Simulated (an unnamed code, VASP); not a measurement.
BaTiO3: VASP beside the unnamed code

The input INCAR:

```
SYSTEM = BaTiO3
ALGO     = Normal         ! electronic algorithm
EDIFF    = 1E-6           ! SCF threshold, eV
ENCUT    = 520            ! plane-wave cutoff, eV
GGA      = PE             ! functional
ISIF     = 2              ! what is computed and relaxed
ISMEAR   = -1             ! smearing method
LASPH    = .True.         ! aspherical terms in the spheres
LCHARG   = .True.         ! write CHGCAR
LELF     = .True.         ! ELF
LREAL    = .False.        ! projectors in reciprocal space
LVHAR    = .True.       
LWAVE    = .False.        ! write WAVECAR
NBANDS   = 28             ! bands
NELM     = 80             ! most SCF steps
PREC     = Accurate       ! precision mode
SIGMA    = 0.05           ! smearing width, eV
```

The input KPOINTS:

```
k-points
0
Gamma
  9 9 9
  0 0 0
```

Contents of POSCAR:

```
BaTiO3
1.0
    2.7699444471      1.5992281722      2.2704176869
   -2.7699444471      1.5992281722      2.2704176869
    0.0000000000     -3.1984563444      2.2704176869
Ba Ti O
1 1 3
Direct
    0.0000000000      0.0000000000      0.0000000000
    0.5140000000      0.5140000000      0.5140000000
    0.4916000000      0.4916000000      0.9815000000
    0.4916000000      0.9815000000      0.4916000000
    0.9815000000      0.4916000000      0.4916000000
```

Input for the unnamed code:

```yaml
crystal:
  lattice:
    - [2.7699444471, 1.5992281722, 2.2704176869]
    - [-2.7699444471, 1.5992281722, 2.2704176869]
    - [0.0, -3.1984563444, 2.2704176869]
  atoms:
    - { symbol: Ba, position: [0.0, 0.0, 0.0] }
    - { symbol: Ti, position: [0.514, 0.514, 0.514] }
    - { symbol: O, position: [0.4916, 0.4916, 0.9815] }
    - { symbol: O, position: [0.4916, 0.9815, 0.4916] }
    - { symbol: O, position: [0.9815, 0.4916, 0.4916] }
kpoints:
  mp_grid: { grid: [9, 9, 9] }
  band_path:
    path:
      - [0.0, 0.0, 0.0]
      - [0.5, 0.5, 0.5]
      - [0.5025694503, 0.4974305497, 0.5]
      - [0.5, -0.4974305497, 0.4974305497]
      - [0.5, 0.0, 0.0]
      - [0.0, 0.0, 0.0]
      - [0.4987152749, -0.4987152749, 0.0]
      - [0.5012847251, 0.0, 0.4987152749]
      - [0.5, 0.0, 0.5]
    npoints: 5
scf:
  occupations: { method: fermi_dirac, width: 0.05 }
hamiltonian:
  xc: pbe
  pseudopotentials: { kind: all_electron, lapw: { basis_error: 0.001 } }
output:
  forces: true
  stress: true
  eigenvalues: true
```

Change from the starting cell: volume scaled by 0.94.

Alike in both runs: task single point; functional PBE; k mesh 9 × 9 × 9; occupations fermi-dirac, width 0.05 eV; no spin polarisation.

```csv
,VASP,unnamed code
version,VASP 6.6.1,unnamed code
potentials or method,"VASP PAW PBE potentials, release 64 (Ba_sv, Ti_sv, O), cutoff 520 eV","all-electron LAPW, scalar-relativistic"
```

```csv
,VASP,unnamed code,unnamed code less VASP
gap on the k mesh at the Fermi level (eV),2.55,2.60,+0.058
pressure (GPa),20.0,17.7,-2.32
"traceless stress, the component that is largest in VASP (GPa)",-0.72,-0.67,+0.056
rms of the force components (eV/Å),0.380,0.351,-0.0294
```

Atom by atom the forces differ by 0.032 eV/Å (rms over components). The unnamed code ran all-electron here, and VASP with PAW potentials.

Spin-orbit coupling is off throughout.

Run times:

- unnamed code: 149 s of wall time on 2 threads of an Arm Neoverse V1, started by `dft run input.yaml --threads 2 --pin off --max-ram 6144MiB --backend cpu --events-out ev --progress --plain --runs-dir out`.

Each time is that of a single run on a shared host, so it is rough. A time includes anything else that the run computed. The unnamed code was a development build.
